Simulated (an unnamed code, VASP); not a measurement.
## Mg2BeS3 in VASP and in the unnamed code

```xyz
12
Lattice="3.8000 0.0000 0.0000 -1.9000 3.2909 0.0000 0.0000 0.0000 17.6000" Properties=species:S:1:pos:R:3 pbc="T T T"
Mg    0.0000    2.1939   10.2080
Mg    0.0000    0.0000    4.3120
Mg    1.9000    1.0970    1.4080
Mg    0.0000    0.0000   13.1120
Be    1.9000    1.0970    7.9024
Be    0.0000    2.1939   16.7024
S     1.9000    1.0970    5.7552
S     0.0000    0.0000    8.8000
S    -0.0002    2.1936    2.8688
S     0.0000    2.1939   14.5552
S     0.0000    0.0000    0.0000
S     1.9002    1.0966   11.6688
```

Alike in both runs: task relaxation of cell and atoms; functional PBE; k mesh 4 × 4 × 1; occupations gaussian, width 0.15 eV; no spin polarisation.

```csv
,VASP,unnamed code
version,VASP 6.6.1,unnamed code
potentials or method,"VASP PAW PBE potentials, release 64 (Mg, Be, S)","scalar-relativistic, plane waves, PAW"
plane-wave cutoff (eV),600,420
valence electrons in the cell,48,80
```

```tsv
	VASP	unnamed code	unnamed code less VASP
gap on the k mesh at the Fermi level, each at its own relaxed structure (eV)	2.37	2.40	+0.036
relaxed volume (Å³/atom)	17.38	17.49	+0.106
relaxed length of the cell vector where the two differ most in proportion (Å)	17.881	17.943	+0.0616
```

VASP's potentials hold 48 valence electrons a cell and the unnamed code's 80, so a difference there can come from the potentials and not from the codes.

The k mesh is coarse, so the values compare programs but aren't converged.

Run times:

|  | VASP | unnamed code |
| --- | --- | --- |
| wall time | not given | 51 s |
| run on | 1 core | 1 thread |
| processor | virtual AMD Turin | Intel Xeon Platinum 8259CL (Skylake/Cascade Lake) |
| launch command | `mpirun -np 1 vasp_std > vasp.out` | `dft run input.yaml --threads 1 --pin off --max-ram 2560MiB --backend cpu --events-out ev --progress --plain --runs-dir out` |

Each time is that of a single run on a shared host, so it is rough. The unnamed code's time covers its whole relaxation, of 6 steps. The unnamed code was a development build. These times show the scale of the cost.
